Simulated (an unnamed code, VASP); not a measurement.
**One calculation of SnO2, two programs**

File POSCAR:

```
SnO2
1.0
    4.9509966735      0.0000000000      0.0000000000
    0.0000000000      4.9509966735      0.0000000000
    0.0000000000      0.0000000000      3.3280834819
Sn O
2 4
Direct
    0.0000000000      0.0000000000      0.0000000000
    0.5000000000      0.5000000000      0.5000000000
    0.3093312373      0.3093312373      0.0000000000
    0.1906687627      0.8093312373      0.5000000000
    0.8093312373      0.1906687627      0.5000000000
    0.6906687627      0.6906687627      0.0000000000
```

INCAR.step1

```
SYSTEM = SnO2
PREC = Accurate
ENCUT = 520
EDIFF = 1E-5
ISMEAR = -1
SIGMA = 0.02
LREAL = .FALSE.
LASPH = .TRUE.
NELM = 60
ALGO = Normal
ISIF = 2
LWAVE = .TRUE.
GGA = PE
NBANDS = 35
KPAR = 4
```

File INCAR.step2:

```
SYSTEM = SnO2
PREC = Accurate
ENCUT = 520
EDIFF = 1E-6
ISMEAR = -1
SIGMA = 0.02
LREAL = .FALSE.
LASPH = .TRUE.
NELM = 60
ALGO = Normal
ISIF = 2
LWAVE = .FALSE.
LCHARG = .TRUE.
GGA = PE
LHFCALC = .TRUE.
HFSCREEN = 0.2079
PRECFOCK = Fast
LVHAR = .TRUE.
ISTART = 1
NBANDS = 35
KPAR = 4
```

The input KPOINTS:

```
regular mesh
0
G
  4 4 4
  0 0 0
```

Input for the unnamed code:

```yaml
crystal:
  lattice:
    - [4.9509966735, 0.0, 0.0]
    - [0.0, 4.9509966735, 0.0]
    - [0.0, 0.0, 3.3280834819]
  atoms:
    - { symbol: Sn, position: [0.0, 0.0, 0.0] }
    - { symbol: Sn, position: [0.5, 0.5, 0.5] }
    - { symbol: O, position: [0.3093312373, 0.3093312373, 0.0] }
    - { symbol: O, position: [0.1906687627, 0.8093312373, 0.5] }
    - { symbol: O, position: [0.8093312373, 0.1906687627, 0.5] }
    - { symbol: O, position: [0.6906687627, 0.6906687627, 0.0] }
kpoints:
  mp_grid: { grid: [4, 4, 4] }
  band_path:
    path:
      - [0.0, 0.0, 0.0]
      - [0.0, 0.5, 0.0]
      - [0.5, 0.5, 0.0]
      - [0.0, 0.0, 0.5]
      - [0.0, 0.5, 0.5]
      - [0.5, 0.5, 0.5]
      - [0.0, 0.0, -0.020833]
      - [-0.015788, -0.015788, -0.011556]
    npoints: 1
hamiltonian:
  xc: hse06
scf:
  occupations: { method: fermi_dirac, width: 0.02 }
  n_extra_bands: 5
output:
  forces: true
  stress: true
  eigenvalues: true
  write_density: true
  write_potential: true
  elf: true
  volumetric_format: npy
```

Change from the starting cell: hydrostatic strain +4.0%.

Alike in both runs: task single point; functional HSE06; k mesh 4 × 4 × 4; occupations fermi-dirac, width 0.02 eV; no spin polarisation.

|  | VASP | unnamed code |
| --- | --- | --- |
| version | VASP 6.6.1 | unnamed code |
| potentials or method | VASP PAW PBE potentials, release 64 (Sn_d, O) | plane waves, PAW |
| plane-wave cutoff (eV) | 520 | 420 |
| valence electrons in the cell | 52 | 52 |

|  | VASP | unnamed code | unnamed code less VASP |
| --- | --- | --- | --- |
| gap on the k mesh at the Fermi level (eV) | 1.53 | 1.54 | +0.012 |
| pressure (GPa) | -19.4 | -20.0 | -0.54 |
| traceless stress, the component that is largest in VASP (GPa) | -4.70 | -4.91 | -0.205 |
| rms of the force components (eV/Å) | 0.020 | 0.031 | +0.0113 |

Atom by atom the forces differ by 0.011 eV/Å (rms over components). The functional is the same, so the differences come from potentials, cutoffs and numerics. The unnamed code's warnings: stress exchange threshold loose, stress scf threshold loose.

The k mesh is coarse, so the values compare programs but aren't converged.

How long it took:

- unnamed code: 27 s of wall time on 1 NVIDIA H100 GPU, with 2 threads of an AMD EPYC 7R13 (Zen 3).

Each time is that of a single run on a host shared with other jobs, which can slow it. A run may also have computed things that aren't shown. The unnamed code was a development build. These times show the scale of the cost.
